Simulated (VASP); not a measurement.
# As in VASP: single point with PBE+D3(BJ)

Aim: the single point of As with PBE+D3(BJ).

All numbers are computed with VASP 6.6.1; they aren't measurements. Logs are shortened: lines on timing, memory, paths and dates and some standing lists are left out, and cuts for length are marked.

### 1 The cell of the first run

The cell holds a slab with vacuum, 4 atoms: a = 3.572 Å, b = 3.572 Å, c = 20.295 Å, α = 90.00°, β = 90.00°, γ = 120.00°.

### 2 Single point, PBE+D3(BJ) (layers slid over each other, then relaxed in part)

INCAR

```
PREC = Accurate ; ENCUT = 400
EDIFF = 1E-6 ; ISMEAR = 0
SIGMA = 0.05 ; LREAL = False
LASPH = True ; NELM = 120
ALGO = Normal ; ISIF = 2
LWAVE = False ; LCHARG = False
LDIPOL = True ; IDIPOL = 3
DIPOL = 0.5 0.5 0.367 ; GGA = PE
IVDW = 12 ; NBANDS = 38
GGA_COMPAT = False ; NELMDL = -8
```

KPOINTS

```
Automatic mesh
0
Gamma
  9 9 1
```

POSCAR

```
As
1.0
    3.5716242980      0.0000000000      0.0000000000
   -1.7858121490      3.0931173748      0.0000000000
    0.0000000000      0.0000000000     20.2951239168
As
4
Direct
    0.3333333333      0.6666666667      0.2217281362
    0.6666666667      0.3333333334      0.2904843481
    0.6666666667      0.8333333334      0.4434092574
    1.0000000000      0.5000000000      0.5121634389
```

Potentials or basis: VASP PAW PBE potentials, release 64 (As_d).

Started as:

```
$ cat potpaw_PBE.64/As_d/POTCAR > POTCAR
$ mpirun -np 1 vasp_std > vasp.out
```

OUTCAR:

```text
PREC = Accurate
   ENCUT = 400
   EDIFF = 1E-6
   ISMEAR = 0
   LREAL = False
   LASPH = True
   NELM = 120
   ISIF = 2
   GGA = PE
   IVDW = 12
   NELMDL = -8
 IVDW          = 12

 ion  position               nearest neighbor table
   1  0.333  0.667  0.222-   2 2.49   2 2.49   2 2.49
   2  0.667  0.333  0.290-   1 2.49   1 2.49   1 2.49
   3  0.667  0.833  0.443-   4 2.49   4 2.49   4 2.49
   4  0.000  0.500  0.512-   3 2.49   3 2.49   3 2.49

  LATTYP: Found a hexagonal cell.
 ALAT       =     3.5716242980
 C/A-ratio  =     5.6823232858

  Lattice vectors:

 A1 = (   3.5716242980,   0.0000000000,   0.0000000000)
 A2 = (  -1.7858121490,   3.0931173748,   0.0000000000)
 A3 = (   0.0000000000,   0.0000000000,  20.2951239168)

Analysis of symmetry for initial positions (statically):
=====================================================================
 Subroutine PRICEL returns:
 Original cell was already a primitive cell.

 Routine SETGRP: Setting up the symmetry group for a
 hexagonal supercell.

 Subroutine GETGRP returns: Found  4 space group operations
 (whereof  2 operations were pure point group operations)
 out of a pool of 24 trial point group operations.

The static configuration has the point symmetry C_1h.
 The point group associated with its full space group is C_2h.

Analysis of symmetry for dynamics (positions and initial velocities):
=====================================================================
 Subroutine PRICEL returns:
 Original cell was already a primitive cell.

 Routine SETGRP: Setting up the symmetry group for a
 hexagonal supercell.

 Subroutine GETGRP returns: Found  4 space group operations
 (whereof  2 operations were pure point group operations)
 out of a pool of 24 trial point group operations.

The dynamic configuration has the point symmetry C_1h.
 The point group associated with its full space group is C_2h.

 Subroutine INISYM returns: Found  4 space group operations
 (whereof  2 operations are pure point group operations),
 and found     1 'primitive' translations

----------------------------------------------------------------------------------------

                                     Primitive cell

  volume of cell :     224.2094

  direct lattice vectors                    reciprocal lattice vectors
     3.571624298  0.000000000  0.000000000     0.279984656  0.161649216  0.000000000
    -1.785812149  3.093117375  0.000000000     0.000000000  0.323298433  0.000000000
     0.000000000  0.000000000 20.295123917     0.000000000  0.000000000  0.049272919

  length of vectors
     3.571624298  3.571624298 20.295123917     0.323298433  0.323298433  0.049272919

  position of ions in fractional coordinates (direct lattice)
     0.333333333  0.666666667  0.221728136
     0.666666667  0.333333333  0.290484348
     0.666666667  0.833333333  0.443409257
     0.000000000  0.500000000  0.512163439

  ion indices of the primitive-cell ions
   primitive index   ion index
                 1           1
                 2           2
                 3           3
                 4           4

----------------------------------------------------------------------------------------

 KPOINTS: Automatic mesh

Automatic generation of k-mesh.
 Grid dimensions read from file:
 generate k-points for:    9    9    1

 Generating k-lattice:

  Cartesian coordinates                     Fractional coordinates (reciprocal lattice)
     0.031109406  0.017961024  0.000000000     0.111111111  0.000000000  0.000000000
     0.000000000  0.035922048  0.000000000     0.000000000  0.111111111  0.000000000
     0.000000000  0.000000000  0.049272919     0.000000000  0.000000000  1.000000000

  Length of vectors
     0.035922048  0.035922048  0.049272919

  Shift w.r.t. Gamma in fractional coordinates (k-lattice)
     0.000000000  0.000000000  0.000000000

 Subroutine IBZKPT returns following result:
 ===========================================

 Found     25 irreducible k-points:

 Following reciprocal coordinates:
            Coordinates               Weight
  0.000000  0.000000  0.000000      1.000000
  0.111111  0.000000  0.000000      2.000000
  0.000000  0.111111  0.000000      4.000000
  0.222222 -0.000000  0.000000      2.000000
  0.000000  0.222222  0.000000      4.000000
  0.333333  0.000000  0.000000      2.000000
[... 16 lines left out ...]
 -0.222222 -0.444444  0.000000      4.000000
  0.444444  0.333333  0.000000      4.000000
   k-points           NKPTS =     25   k-points in BZ     NKDIM =     25   number of bands    NBANDS=     38
   number of dos      NEDOS =    301   number of ions     NIONS =      4
   total plane-waves  NPLWV =  80640
   dimension x,y,z NGX =    24 NGY =   24 NGZ =  140
   dimension x,y,z NGXF=    48 NGYF=   48 NGZF=  280
   ions per type =               4
   NGX,Y,Z   is equivalent  to a cutoff of  11.17, 11.17, 11.47 a.u.
   NGXF,Y,Z  is equivalent  to a cutoff of  22.34, 22.34, 22.94 a.u.
 SYSTEM =  unknown system
   PREC   = accura    normal or accurate (medium, high low for compatibility)
   ISTART =      0    job   : 0-new  1-cont  2-samecut
   ICHARG =      2    charge: 1-file 2-atom 10-const
   ISPIN  =      1    spin polarized calculation?
   LNONCOLLINEAR =      F non collinear calculations
   LSORBIT =      F    spin-orbit coupling
   LASPH  =      T    aspherical Exc in radial PAW
   ENCUT  =  400.0 eV  29.40 Ry    5.42 a.u.   5.82  5.82 33.10*2*pi/ulx,y,z
   NELM   =    120;   NELMIN=  2; NELMDL= -8     # of ELM steps
   EDIFF  = 0.1E-05   stopping-criterion for ELM
   LREAL  =      F    real-space projection
   EDIFFG = 0.1E-04   stopping-criterion for IOM
   NSW    =      0    number of steps for IOM
   IBRION =     -1    ionic relax: 0-MD 1-quasi-New 2-CG
   NFREE  =      0    steps in history (QN), initial steepest desc. (CG)
   ISIF   =      2    stress and relaxation
   ISYM   =      2    0-nonsym 1-usesym 2-fastsym
   POTIM  = 0.5000    time-step for ionic-motion
   TEBEG  =    0.0;   TEEND  =   0.0 temperature during run
   PSTRESS=    0.0 pullay stress
   NELECT =      60.0000    total number of electrons
   NUPDOWN=      -1.0000    fix difference up-down
   EMIN   =  10.00;   EMAX   =-10.00  energy-range for DOS
   EFERMI =   0.00;   METHOD = LEGACY
   ISMEAR =     0;   SIGMA  =   0.05  broadening in eV -4-tet -1-fermi 0-gaus
   EFERMI_NEDOS =   21; number of points for ismear=-14 and -15
   IALGO  =     38    algorithm
   IMIX   =      4    mixing-type and parameters
     AMIX     =   0.40;   BMIX     =  1.00
     AMIX_MAG =   1.60;   BMIX_MAG =  1.00
  volume/ion in A,a.u.               =      56.05       378.26
  Fermi-wavevector in a.u.,A,eV,Ry     =   1.054971  1.993607 15.142799  1.112964
  Thomas-Fermi vector in A             =   2.190152
   LORBIT       =      0    0 simple, 1 ext, 2 COOP (PROOUT), +10 PAW based schemes
   GGA     = PE    functional components
   LHFCALC =     F    Hartree Fock is set to
   AEXX    =    0.0000 exact exchange contribution
   IVDW    =    12    specifies the selected vdW correction
   LEPSILON=     F    determine dielectric tensor
   LRPA    =     F    only Hartree local field effects (RPA)
 non-spin polarized calculation
 Gauss-broadening in eV      SIGMA  =   0.05
  energy-cutoff  :      400.00
  volume of cell :      224.21
 maximum number of plane-waves:      4097
   NGX = 11   NGY = 11   NGZ = 67

 dipolmoment           0.000000      0.000000      0.000059 electrons x Angstroem

 number of electron      60.0000015 magnetization

 dipolmoment           0.000000      0.000000     -0.000262 electrons x Angstroem

 Free energy of the ion-electron system (eV)
  ---------------------------------------------------
  ext. energy  EPLUGINS =         0.00000000
  ---------------------------------------------------
  free energy    TOTEN  =       -18.64649257 eV

  energy without entropy =      -18.64649257  energy(sigma->0) =      -18.64649257

 E-fermi :  -1.4228     XC(G=0):  -4.8964

 val. band max:       -1.7738194156   @ k =   0.1111   0.0000   0.0000
 cond. band min:      -1.0120091791   @ k =   0.3333   0.0000   0.0000
 fundamental gap:      0.7618102365
 Fermi energy:        -1.4228429890

 k-point     1 :       0.0000    0.0000    0.0000
  band No.  band energies     occupation
      1     -37.3707      2.00000
      2     -37.3695      2.00000
      3     -37.3677      2.00000
      4     -37.3665      2.00000
      5     -37.3292      2.00000
      6     -37.3281      2.00000
[... 30 lines left out ...]
     37       2.6376      0.00000
     38       2.8781      0.00000

 k-point     2 :       0.1111    0.0000    0.0000
  band No.  band energies     occupation
      1     -37.3690      2.00000
      2     -37.3670      2.00000
      3     -37.3661      2.00000
      4     -37.3641      2.00000
      5     -37.3272      2.00000
      6     -37.3265      2.00000
[... 30 lines left out ...]
     37       2.8615      0.00000
     38       3.0910      0.00000

 k-point     3 :       0.0000    0.1111    0.0000
  band No.  band energies     occupation
      1     -37.3700      2.00000
      2     -37.3670      2.00000
      3     -37.3661      2.00000
      4     -37.3631      2.00000
      5     -37.3282      2.00000
      6     -37.3256      2.00000
[... 30 lines left out ...]
     37       2.8601      0.00000
     38       3.0968      0.00000

 k-point     4 :       0.2222   -0.0000    0.0000
  band No.  band energies     occupation
      1     -37.3679      2.00000
      2     -37.3649      2.00000
      3     -37.3572      2.00000
      4     -37.3543      2.00000
      5     -37.3245      2.00000
      6     -37.3215      2.00000
[... 30 lines left out ...]
     37       3.3869      0.00000
     38       3.6531      0.00000
[... 703 lines left out ...]
      4     -37.3243      2.00000
      5     -37.3081      2.00000
      6     -37.3052      2.00000
[... 30 lines left out ...]
     37       4.9203      0.00000
     38       5.6587      0.00000

 k-point    23 :      -0.2222   -0.4444    0.0000
  band No.  band energies     occupation
      1     -37.3673      2.00000
      2     -37.3643      2.00000
      3     -37.3268      2.00000
      4     -37.3243      2.00000
      5     -37.3084      2.00000
      6     -37.3054      2.00000
[... 30 lines left out ...]
     37       5.2906      0.00000
     38       5.3599      0.00000

 k-point    24 :       0.4444    0.3333    0.0000
  band No.  band energies     occupation
      1     -37.3671      2.00000
      2     -37.3641      2.00000
      3     -37.3270      2.00000
      4     -37.3244      2.00000
      5     -37.3078      2.00000
      6     -37.3049      2.00000
[... 30 lines left out ...]
     37       5.2269      0.00000
     38       5.5075      0.00000

 [... further k-points ...]

------------------------ aborting loop because EDIFF is reached ----------------------------------------

 vacuum level on the upper side and lower side of the slab       (xc-potential included)        -0.175        -0.173

 Edisp (eV)   -1.11826

 E8    (eV) :    -0.4891

  FORCE on cell =-STRESS in cart. coord.  units (eV):
  Direction    XX          YY          ZZ          XY          YZ          ZX
  --------------------------------------------------------------------------------------
  -------------------------------------------------------------------------------------
  Total       0.15680     0.33983    -0.08114    -0.15851    -0.03750    -0.06496
  in kB       1.12049     2.42843    -0.57980    -1.13270    -0.26799    -0.46418
  external pressure =        0.99 kB  Pullay stress =        0.00 kB

 VOLUME and BASIS-vectors are now :
 -----------------------------------------------------------------------------
  energy-cutoff  :      400.00
  volume of cell :      224.21
      direct lattice vectors                 reciprocal lattice vectors
     3.571624298  0.000000000  0.000000000     0.279984656  0.161649216  0.000000000
    -1.785812149  3.093117375  0.000000000     0.000000000  0.323298433  0.000000000
     0.000000000  0.000000000 20.295123917     0.000000000  0.000000000  0.049272919

 POSITION                                       TOTAL-FORCE (eV/Angst)
 -----------------------------------------------------------------------------------
     -0.00000      2.06208      4.50000         0.009055      0.005228     -0.025216
      1.78581      1.03104      5.89542         0.003977      0.002296      0.023599
      0.89291      2.57760      8.99905        -0.003977     -0.002296     -0.023599
     -0.89291      1.54656     10.39442        -0.009055     -0.005228      0.025216
 -----------------------------------------------------------------------------------
    total drift:                                0.000031      0.000016     -0.060130

  FREE ENERGIE OF THE ION-ELECTRON SYSTEM (eV)
  ---------------------------------------------------
  free  energy   TOTEN  =       -19.7647545409 eV

  energy  without entropy=      -19.7647545409  energy(sigma->0) =      -19.76475454

 vacuum level on the upper side and lower side of the slab         3.010         3.013
```

It took 4.9 min on 1 thread of Intel Xeon Platinum 8375C at 2.90GHz (Ice Lake), shared host; peak memory 0.31 GiB.

What came out:

```yaml
Free_energy: -19.7648 eV
Largest_force: 0.027 eV/Å
Band_gap_on_the_k_mesh: 0.76 eV (least direct gap 1.43 eV)
Dispersion_energy_per_atom: -0.280 eV
```

Forces on the atoms (eV/Å):
```
As   0.009  0.005 -0.025
As   0.004  0.002  0.024
As  -0.004 -0.002 -0.024
As  -0.009 -0.005  0.025
```

Caveat: the cell differs from its parent crystal (layers slid over each other, then relaxed in part).
